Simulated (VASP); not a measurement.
The system is TaN.

```
Ta N
1.0
     3.04800    0.00000    0.00000
    -1.52400    2.63965    0.00000
     0.00000    0.00000    4.91800
Ta N
2 2
Cartesian
  0.0000 0.0000 0.0000
  0.0000 0.0000 2.4590
  0.0000 1.7598 1.2295
  1.5240 0.8799 3.6885
```

| Item | Value |
| --- | --- |
| Program | VASP 6.6.1 |
| Task | relaxation of cell and atoms |
| Functional | LDA |
| Potentials or basis | VASP PAW LDA potentials, release 64 (Ta_pv, N) |
| Cutoff | 600 eV |
| k mesh | 6 × 6 × 4 |
| Occupations | gaussian, width 0.1 eV |
| Spin | no spin polarisation |

At the start: pressure 43.4 GPa; volume 9.89 Å³/atom.

Problem. Where does the relaxation end?

Solution. Over 11 steps the energy falls by 587.0 meV/atom and the volume is 10.43 Å³/atom (+5.4 %); space group P6_3/mmc (No. 194, to 0.1 Å) before and after.

The path:
| step | energy change (eV) | largest force (eV/Å) | pressure (GPa) | volume (Å³) |
| --- | --- | --- | --- | --- |
| 1 | 0.0000 | 0.0000 | 43.37 | 39.57 |
| 2 | 1.0162 | 0.0000 | -57.91 | 56.10 |
| 3 | -1.2681 | 0.0000 | -22.91 | 46.13 |
| 4 | -1.6088 | 0.0000 | -9.44 | 42.67 |
| 5 | -2.1740 | 0.0000 | -19.41 | 44.22 |
| 6 | -2.1709 | 0.0000 | -20.20 | 44.40 |
| 7 | -1.7229 | 0.0000 | 50.82 | 37.56 |
| 8 | -2.3475 | 0.0000 | -0.89 | 41.87 |
| 9 | -2.3477 | 0.0000 | -0.26 | 41.80 |
| 10 | -2.3476 | 0.0000 | 0.21 | 41.75 |
| 11 | -2.3479 | 0.0000 | 0.40 | 41.71 |

Final structure:
```cif
data_structure
_symmetry_space_group_name_H-M 'P 1'
_symmetry_Int_Tables_number 1
_cell_length_a 2.8759
_cell_length_b 2.8759
_cell_length_c 5.8235
_cell_angle_alpha 90.000
_cell_angle_beta 90.000
_cell_angle_gamma 120.000
_cell_volume 41.71
loop_
_atom_site_label
_atom_site_type_symbol
_atom_site_fract_x
_atom_site_fract_y
_atom_site_fract_z
_atom_site_occupancy
Ta1 Ta 0.00000 0.00000 0.00000 1
Ta2 Ta 0.00000 0.00000 0.50000 1
N1 N 0.33333 0.66667 0.25000 1
N2 N 0.66667 0.33333 0.75000 1
```

Caveat: the k points lie up to 0.42 Å⁻¹ apart in the final cell, too coarse for converged energies and pressures of a metal; a cell axis changed by over 15 % at a fixed basis, so the end point is rough.

Time and hardware: the LDA cell relaxation behind this (4 atoms in its input) needed 3.9 min of wall time on one MPI rank of AMD EPYC 7R43 (Zen 3). Command: `mpirun -np 1 vasp_std > vasp.out`. The host was shared with other jobs, which can slow a run.
